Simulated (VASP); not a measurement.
# TaTi4 (P-43m) in VASP: relaxation of cell and atoms with PBE

Aim: the relaxation of cell and atoms of TaTi4 with PBE.

All numbers are computed with VASP 6.6.1; they aren't measurements. Logs are shortened: lines on timing, memory, paths and dates and some standing lists are left out, and cuts for length are marked.

## (1) The cell of the first run

The structure is cubic, space group P-43m (No. 215). The conventional cell has a = 4.154 Å, b = 4.154 Å, c = 4.154 Å, α = 90.00°, β = 90.00°, γ = 90.00°. Ti (site symmetry 3m) has 1 Ta at 2.06 Å and 3 Ti at 2.51 Å within 2.7 Å. Ta (site symmetry -43m) has 4 Ti at 2.06 Å within 2.7 Å.

The cell was generated, and may not be a known phase.

## (2) Relaxation of cell and atoms, PBE

File INCAR:

```
PREC = Accurate ; ENCUT = 500
EDIFF = 1E-7 ; ISMEAR = 0
SIGMA = 0.2 ; LREAL = False
LASPH = True ; NELM = 120
ALGO = Normal ; ISIF = 3
LWAVE = False ; LCHARG = False
GGA = PE ; IBRION = 2
NSW = 36 ; EDIFFG = -0.08
GGA_COMPAT = False ; NELMIN = 4
```

File KPOINTS:

```
regular mesh
0
Gamma
  4 4 4
```

File POSCAR:

```
TaTi4
1.0
    4.1544283700      0.0000000000      0.0000000000
    0.0000000000      4.1544283700      0.0000000000
    0.0000000000      0.0000000000      4.1544283700
Ti Ta
4 1
Direct
    0.2136009800      0.2136009800      0.2136009800
    0.7863990200      0.7863990200      0.2136009800
    0.7863990200      0.2136009800      0.7863990200
    0.2136009800      0.7863990200      0.7863990200
    0.5000000000      0.5000000000      0.5000000000
```

Potentials or basis: VASP PAW PBE potentials, release 64 (Ti_sv, Ta_pv).

Command:

```
$ cat potpaw_PBE.64/Ti_sv/POTCAR potpaw_PBE.64/Ta_pv/POTCAR > POTCAR
$ mpirun -np 1 vasp_std > vasp.out
```

OUTCAR:

```text
PREC = Accurate
   ENCUT = 500
   EDIFF = 1E-7
   ISMEAR = 0
   LREAL = False
   LASPH = True
   NELM = 120
   ISIF = 3
   GGA = PE
   IBRION = 2
   NSW = 36
   EDIFFG = -0.08
   NELMIN = 4

 ion  position               nearest neighbor table
   1  0.214  0.214  0.214-   5 2.06   3 2.51   4 2.51   2 2.51
   2  0.786  0.786  0.214-   5 2.06   3 2.51   4 2.51   1 2.51
   3  0.786  0.214  0.786-   5 2.06   2 2.51   4 2.51   1 2.51
   4  0.214  0.786  0.786-   5 2.06   2 2.51   3 2.51   1 2.51
   5  0.500  0.500  0.500-   1 2.06   2 2.06   3 2.06   4 2.06

  LATTYP: Found a simple cubic cell.
 ALAT       =     4.1544283700

  Lattice vectors:

 A1 = (   4.1544283700,   0.0000000000,   0.0000000000)
 A2 = (   0.0000000000,   4.1544283700,   0.0000000000)
 A3 = (   0.0000000000,   0.0000000000,   4.1544283700)

Analysis of symmetry for initial positions (statically):
=====================================================================
 Subroutine PRICEL returns:
 Original cell was already a primitive cell.

 Routine SETGRP: Setting up the symmetry group for a
 simple cubic supercell.

 Subroutine GETGRP returns: Found 24 space group operations
 (whereof 24 operations were pure point group operations)
 out of a pool of 48 trial point group operations.

The static configuration has the point symmetry T_d .

Analysis of symmetry for dynamics (positions and initial velocities):
=====================================================================
 Subroutine PRICEL returns:
 Original cell was already a primitive cell.

 Routine SETGRP: Setting up the symmetry group for a
 simple cubic supercell.

 Subroutine GETGRP returns: Found 24 space group operations
 (whereof 24 operations were pure point group operations)
 out of a pool of 48 trial point group operations.

The dynamic configuration has the point symmetry T_d .

 Subroutine INISYM returns: Found 24 space group operations
 (whereof 24 operations are pure point group operations),
 and found     1 'primitive' translations

----------------------------------------------------------------------------------------

                                     Primitive cell

  volume of cell :      71.7024

  direct lattice vectors                    reciprocal lattice vectors
     4.154428370  0.000000000  0.000000000     0.240707002  0.000000000  0.000000000
     0.000000000  4.154428370  0.000000000     0.000000000  0.240707002  0.000000000
     0.000000000  0.000000000  4.154428370     0.000000000  0.000000000  0.240707002

  length of vectors
     4.154428370  4.154428370  4.154428370     0.240707002  0.240707002  0.240707002

  position of ions in fractional coordinates (direct lattice)
     0.213600980  0.213600980  0.213600980
     0.786399020  0.786399020  0.213600980
     0.786399020  0.213600980  0.786399020
     0.213600980  0.786399020  0.786399020
     0.500000000  0.500000000  0.500000000

  ion indices of the primitive-cell ions
   primitive index   ion index
                 1           1
                 2           2
                 3           3
                 4           4
                 5           5

----------------------------------------------------------------------------------------

 KPOINTS: regular mesh

Automatic generation of k-mesh.
 Grid dimensions read from file:
 generate k-points for:    4    4    4

 Generating k-lattice:

  Cartesian coordinates                     Fractional coordinates (reciprocal lattice)
     0.060176751  0.000000000  0.000000000     0.250000000  0.000000000  0.000000000
     0.000000000  0.060176751  0.000000000     0.000000000  0.250000000  0.000000000
     0.000000000  0.000000000  0.060176751     0.000000000  0.000000000  0.250000000

  Length of vectors
     0.060176751  0.060176751  0.060176751

  Shift w.r.t. Gamma in fractional coordinates (k-lattice)
     0.000000000  0.000000000  0.000000000

 Subroutine IBZKPT returns following result:
 ===========================================

 Found     10 irreducible k-points:

 Following reciprocal coordinates:
            Coordinates               Weight
  0.000000  0.000000  0.000000      1.000000
  0.250000  0.000000  0.000000      6.000000
  0.500000  0.000000  0.000000      3.000000
  0.250000  0.250000  0.000000     12.000000
  0.500000  0.250000  0.000000     12.000000
  0.500000  0.500000  0.000000      3.000000
  0.250000  0.250000  0.250000      8.000000
  0.500000  0.250000  0.250000     12.000000
  0.500000  0.500000  0.250000      6.000000
  0.500000  0.500000  0.500000      1.000000
   k-points           NKPTS =     10   k-points in BZ     NKDIM =     10   number of bands    NBANDS=     35
   number of dos      NEDOS =    301   number of ions     NIONS =      5
   total plane-waves  NPLWV =  27000
   dimension x,y,z NGX =    30 NGY =   30 NGZ =   30
   dimension x,y,z NGXF=    60 NGYF=   60 NGZF=   60
   ions per type =               4   1
   NGX,Y,Z   is equivalent  to a cutoff of  12.00, 12.00, 12.00 a.u.
   NGXF,Y,Z  is equivalent  to a cutoff of  24.01, 24.01, 24.01 a.u.
 SYSTEM =  unknown system
   PREC   = accura    normal or accurate (medium, high low for compatibility)
   ISTART =      0    job   : 0-new  1-cont  2-samecut
   ICHARG =      2    charge: 1-file 2-atom 10-const
   ISPIN  =      1    spin polarized calculation?
   LNONCOLLINEAR =      F non collinear calculations
   LSORBIT =      F    spin-orbit coupling
   LASPH  =      T    aspherical Exc in radial PAW
   ENCUT  =  500.0 eV  36.75 Ry    6.06 a.u.   7.57  7.57  7.57*2*pi/ulx,y,z
   NELM   =    120;   NELMIN=  4; NELMDL= -5     # of ELM steps
   EDIFF  = 0.1E-06   stopping-criterion for ELM
   LREAL  =      F    real-space projection
   EDIFFG = -.8E-01   stopping-criterion for IOM
   NSW    =     36    number of steps for IOM
   IBRION =      2    ionic relax: 0-MD 1-quasi-New 2-CG
   NFREE  =      1    steps in history (QN), initial steepest desc. (CG)
   ISIF   =      3    stress and relaxation
   ISYM   =      2    0-nonsym 1-usesym 2-fastsym
   POTIM  = 0.5000    time-step for ionic-motion
   TEBEG  =    0.0;   TEEND  =   0.0 temperature during run
   PSTRESS=    0.0 pullay stress
   NELECT =      59.0000    total number of electrons
   NUPDOWN=      -1.0000    fix difference up-down
   EMIN   =  10.00;   EMAX   =-10.00  energy-range for DOS
   EFERMI =   0.00;   METHOD = LEGACY
   ISMEAR =     0;   SIGMA  =   0.20  broadening in eV -4-tet -1-fermi 0-gaus
   EFERMI_NEDOS =   21; number of points for ismear=-14 and -15
   IALGO  =     38    algorithm
   IMIX   =      4    mixing-type and parameters
     AMIX     =   0.40;   BMIX     =  1.00
     AMIX_MAG =   1.60;   BMIX_MAG =  1.00
  volume/ion in A,a.u.               =      14.34        96.77
  Fermi-wavevector in a.u.,A,eV,Ry     =   1.534078  2.898988 32.019904  2.353397
  Thomas-Fermi vector in A             =   2.641056
   LORBIT       =      0    0 simple, 1 ext, 2 COOP (PROOUT), +10 PAW based schemes
   GGA     = PE    functional components
   LHFCALC =     F    Hartree Fock is set to
   AEXX    =    0.0000 exact exchange contribution
   IVDW    =     0    specifies the selected vdW correction
   LEPSILON=     F    determine dielectric tensor
   LRPA    =     F    only Hartree local field effects (RPA)
 conjugate gradient relaxation of ions
 non-spin polarized calculation
 Gauss-broadening in eV      SIGMA  =   0.20
  energy-cutoff  :      500.00
  volume of cell :       71.70
 maximum number of plane-waves:      1856
   NGX = 15   NGY = 15   NGZ = 15

--------------------------------------- Ionic step        1  -------------------------------------------

 number of electron      59.0000006 magnetization

 Free energy of the ion-electron system (eV)
  ---------------------------------------------------
  ext. energy  EPLUGINS =         0.00000000
  ---------------------------------------------------
  free energy    TOTEN  =       -34.11461041 eV

  energy without entropy =      -34.00529175  energy(sigma->0) =      -34.05995108

------------------------ aborting loop because EDIFF is reached ----------------------------------------

  FORCE on cell =-STRESS in cart. coord.  units (eV):
  Direction    XX          YY          ZZ          XY          YZ          ZX
  --------------------------------------------------------------------------------------
  -------------------------------------------------------------------------------------
  Total       24.3189907     24.3189907     24.3189907     -0.0000000     -0.0000000     -0.0000000
  in kB      543.4033393    543.4033393    543.4033393     -0.0000000     -0.0000000     -0.0000000
  external PRESSURE =     543.4033393 kB  Pullay stress =       0.0000000 kB

 VOLUME and BASIS-vectors are now :
 -----------------------------------------------------------------------------
  energy-cutoff  :      500.00
  volume of cell :       71.70
      direct lattice vectors                 reciprocal lattice vectors
     4.154428370  0.000000000  0.000000000     0.240707002  0.000000000  0.000000000
     0.000000000  4.154428370  0.000000000     0.000000000  0.240707002  0.000000000
     0.000000000  0.000000000  4.154428370     0.000000000  0.000000000  0.240707002

 POSITION                                       TOTAL-FORCE (eV/Angst)
 -----------------------------------------------------------------------------------
      0.88739      0.88739      0.88739        -2.758075     -2.758075     -2.758075
      3.26704      3.26704      0.88739         2.758075      2.758075     -2.758075
      3.26704      0.88739      3.26704         2.758075     -2.758075      2.758075
      0.88739      3.26704      3.26704        -2.758075      2.758075      2.758075
      2.07721      2.07721      2.07721        -0.000000      0.000000     -0.000000
 -----------------------------------------------------------------------------------
    total drift:                               -0.000000     -0.000000     -0.000000

  FREE ENERGIE OF THE ION-ELECTRON SYSTEM (eV)
  ---------------------------------------------------
  free  energy   TOTEN  =       -34.1146104066 eV

  energy  without entropy=      -34.0052917543  energy(sigma->0) =      -34.05995108

--------------------------------------- Ionic step        2  -------------------------------------------

 number of electron      59.0000104 magnetization

 E-fermi :   3.8082     XC(G=0):  -9.6145

 val. band max:        3.8081086775   @ k =   0.5000   0.5000   0.2500
 cond. band min:       3.8337486667   @ k =   0.5000   0.5000   0.2500
 fundamental gap:      0.0256399893
 Fermi energy:         3.8081726225

 k-point     1 :       0.0000    0.0000    0.0000
  band No.  band energies     occupation
      1     -53.1205      2.00000
      2     -52.9936      2.00000
      3     -52.9936      2.00000
      4     -52.9936      2.00000
      5     -30.9478      2.00000
      6     -30.9478      2.00000
[... 586 lines left out ...]
 POSITION                                       TOTAL-FORCE (eV/Angst)
 -----------------------------------------------------------------------------------
      0.92996      0.92996      0.92996         0.082618      0.082618      0.082618
      3.69007      3.69007      0.92996        -0.082618     -0.082618      0.082618
      3.69007      0.92996      3.69007        -0.082618      0.082618     -0.082618
      0.92996      3.69007      3.69007         0.082618     -0.082618     -0.082618
      2.31002      2.31002      2.31002        -0.000000      0.000000     -0.000000
 -----------------------------------------------------------------------------------
    total drift:                                0.000000      0.000000      0.000000

  FREE ENERGIE OF THE ION-ELECTRON SYSTEM (eV)
  ---------------------------------------------------
  free  energy   TOTEN  =       -38.0804377705 eV

  energy  without entropy=      -37.9488399651  energy(sigma->0) =      -38.01463887

--------------------------------------- Ionic step        8  -------------------------------------------

 number of electron      58.9999998 magnetization

 Free energy of the ion-electron system (eV)
  ---------------------------------------------------
  ext. energy  EPLUGINS =         0.00000000
  ---------------------------------------------------
  free energy    TOTEN  =       -38.08492028 eV

  energy without entropy =      -37.95598780  energy(sigma->0) =      -38.02045404

 E-fermi :   6.4821     XC(G=0): -11.0749

 val. band max:        6.4584744611   @ k =   0.2500   0.2500   0.2500
 cond. band min:       6.5327805979   @ k =   0.0000   0.0000   0.0000
 fundamental gap:      0.0743061368
 Fermi energy:         6.4821396284

 k-point     1 :       0.0000    0.0000    0.0000
  band No.  band energies     occupation
      1     -50.2114      2.00000
      2     -50.0746      2.00000
      3     -50.0746      2.00000
      4     -50.0746      2.00000
      5     -27.8992      2.00000
      6     -27.8992      2.00000
[... 391 lines left out ...]
 POSITION                                       TOTAL-FORCE (eV/Angst)
 -----------------------------------------------------------------------------------
      0.93006      0.93006      0.93006        -0.023115     -0.023115     -0.023115
      3.66958      3.66958      0.93006         0.023115      0.023115     -0.023115
      3.66958      0.93006      3.66958         0.023115     -0.023115      0.023115
      0.93006      3.66958      3.66958        -0.023115      0.023115      0.023115
      2.29982      2.29982      2.29982        -0.000000      0.000000     -0.000000
 -----------------------------------------------------------------------------------
    total drift:                                0.000000      0.000000      0.000000

  FREE ENERGIE OF THE ION-ELECTRON SYSTEM (eV)
  ---------------------------------------------------
  free  energy   TOTEN  =       -38.0849202818 eV

  energy  without entropy=      -37.9559877985  energy(sigma->0) =      -38.02045404

 reached required accuracy - stopping structural energy minimisation
```

Wall time 3.9 min (1 thread of Intel Xeon (Emerald Rapids), shared host); peak memory 0.18 GiB.

What came out:

```yaml
Free_energy: -38.0849 eV
Relaxed_volume: 19.46 Å³/atom
Relaxed_cell: a = 4.600 Å, b = 4.600 Å, c = 4.600 Å, α = 90.00°, β = 90.00°, γ = 90.00°
Space_group_after_relaxing_to_0.1_Å: P-43m (No. 215)
Energy_gained_by_relaxing: 794.1 meV/atom
Ionic_steps: 8
Pressure_after_relaxing: 0.2 GPa
Largest_force_after_relaxing: 0.040 eV/Å
Band_gap_on_the_k_mesh: zero (an odd number of electrons rules out a gap without spin polarisation)
```

Forces on the atoms (eV/Å):
```
Ti  -0.023 -0.023 -0.023
Ti   0.023  0.023 -0.023
Ti   0.023 -0.023  0.023
Ti  -0.023  0.023  0.023
Ta   0.000  0.000  0.000
```

Step by step:
```
step  energy change (eV)  largest force (eV/Å)  pressure (GPa)  volume (Å³)
   1              0.0000                4.7771           54.34        71.70
   2             -1.0834                1.7248          -12.79       134.95
   3             -3.8525                1.1694            0.41        97.17
   4             -3.8653                1.0916            1.39        96.04
   5             -3.8696                1.0204            2.27        95.10
   6             -3.9641                0.0317           -1.33        99.11
   7             -3.9658                0.1431           -0.95        98.61
   8             -3.9703                0.0400            0.24        97.31
```

Final structure:
```cif
data_structure
_symmetry_space_group_name_H-M 'P 1'
_symmetry_Int_Tables_number 1
_cell_length_a 4.5996
_cell_length_b 4.5996
_cell_length_c 4.5996
_cell_angle_alpha 90.000
_cell_angle_beta 90.000
_cell_angle_gamma 90.000
_cell_volume 97.31
loop_
_atom_site_label
_atom_site_type_symbol
_atom_site_fract_x
_atom_site_fract_y
_atom_site_fract_z
_atom_site_occupancy
Ti1 Ti 0.20220 0.20220 0.20220 1
Ti2 Ti 0.79780 0.79780 0.20220 1
Ti3 Ti 0.79780 0.20220 0.79780 1
Ti4 Ti 0.20220 0.79780 0.79780 1
Ta1 Ta 0.50000 0.50000 0.50000 1
```

Levels at points of the mesh, in eV from the Fermi level:
```
           k point  band 27  band 28  band 29  band 30  band 31  band 32
(0.00, 0.00, 0.00)    -0.20    -0.20     0.05     0.05     0.05     1.12
(0.50, 0.00, 0.00)    -0.33    -0.28    -0.25     0.55     0.55     0.73
(0.50, 0.50, 0.00)    -0.96    -0.38    -0.32    -0.32     0.08     0.52
(0.50, 0.50, 0.50)    -0.94    -0.94    -0.08     0.26     0.26     0.26
```

Caveat: the k points lie up to 0.34 Å⁻¹ apart in the final cell, too coarse for converged energies and pressures of a metal; the volume moved by over 15 % at a fixed basis, so the end points are rough; spin-orbit coupling is left out, which moves the levels of the heavy elements; the relaxation stopped at a loose force limit of 0.08 eV/Å, so its end isn't a converged minimum.

The gap in the log of VASP goes by the Fermi energy; the results here count the filled bands.